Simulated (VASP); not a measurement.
A run of VASP 6.6.1:

File INCAR:

```
PREC = Accurate ; ENCUT = 520
EDIFF = 1E-6 ; ISMEAR = 0
SIGMA = 0.15 ; LREAL = F
LASPH = T ; NELM = 100
ALGO = Normal ; ISIF = 2
LWAVE = F ; LCHARG = T
LELF = T ; LVHAR = T
NBANDS = 14
```

File KPOINTS:

```
regular mesh
0
Gamma
  16 16 16
```

File POSCAR:

```
HfN
1.0
    0.0000000000      2.4548220000      2.4548220000
    2.4548220000      0.0000000000      2.4548220000
    2.4548220000      2.4548220000      0.0000000000
Hf N
1 1
Direct
    0.0000000000      0.0000000000      0.0000000000
    0.6970821874      0.7676392709      0.7676392709
```

Potentials or basis: VASP PAW LDA potentials, release 64 (Hf_pv, N).

Run with:

```bash
$ cat potpaw_LDA.64/Hf_pv/POTCAR potpaw_LDA.64/N/POTCAR > POTCAR
$ mpirun -np 1 vasp_std > vasp.out
```

Hardware: 1 thread of Intel(R) Xeon(R) Platinum 8259CL CPU @ 2.50GHz (Skylake/Cascade Lake), on a shared host.

Question: How long does it take, and how much memory?

Answer: It took 2.4 min on 1 thread of Intel(R) Xeon(R) Platinum 8259CL CPU @ 2.50GHz (Skylake/Cascade Lake) (shared host), peak memory 0.29 GiB. Counts: scf iterations 13, k points 417.
